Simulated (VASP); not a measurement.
Runs of VASP 6.6.1 on BiS. The structure is that of space group C2/m (No. 12), or close to it. The cells are those of the table. 

```csv
cell,gap on the mesh (eV),pressure (GPa),largest force (eV/Å)
"a = 4.075, b = 4.075, c = 11.267 Å, angles 96.1, 96.1, 89.1°, 4 atoms",none,-2.4,0.44
"a = 3.996, b = 3.996, c = 11.050 Å, angles 96.1, 96.1, 89.1°, 4 atoms",none,(a),0.19
"a = 3.942, b = 3.942, c = 10.901 Å, angles 96.1, 96.1, 89.1°, 4 atoms",none,1.1,0.31
"a = 3.970, b = 3.970, c = 10.976 Å, angles 96.1, 96.1, 89.1°, 4 atoms",none,0.2,0.19
```

Alike in all rows: task single point; level r2SCAN; potentials or basis VASP PAW PBE potentials, release 64 (Bi_d, S); no spin polarisation; k mesh 7 × 7 × 3; cutoff (eV) 550; smearing fermi-dirac 0.05 eV.

Question: Fill in the values left out.

Answer: (a) -0.5.

Caveats: the PAW data sets were made with another functional, which shifts forces and pressure a little; spin-orbit coupling is left out, which moves the levels of the heavy elements.

A k mesh can miss the band edges, and the runs leave out spin-orbit coupling on Bi.

A gap of «none» marks levels without a gap at the run's occupations.

Cost: 4 timed runs behind this (r2SCAN single point; inputs of 4 atoms) took 14 to 27 min of wall time each, on one MPI rank of virtual AMD Turin. Launch command: `mpirun -np 1 vasp_std > vasp.out`. The hosts were shared with other jobs, which can slow a run.
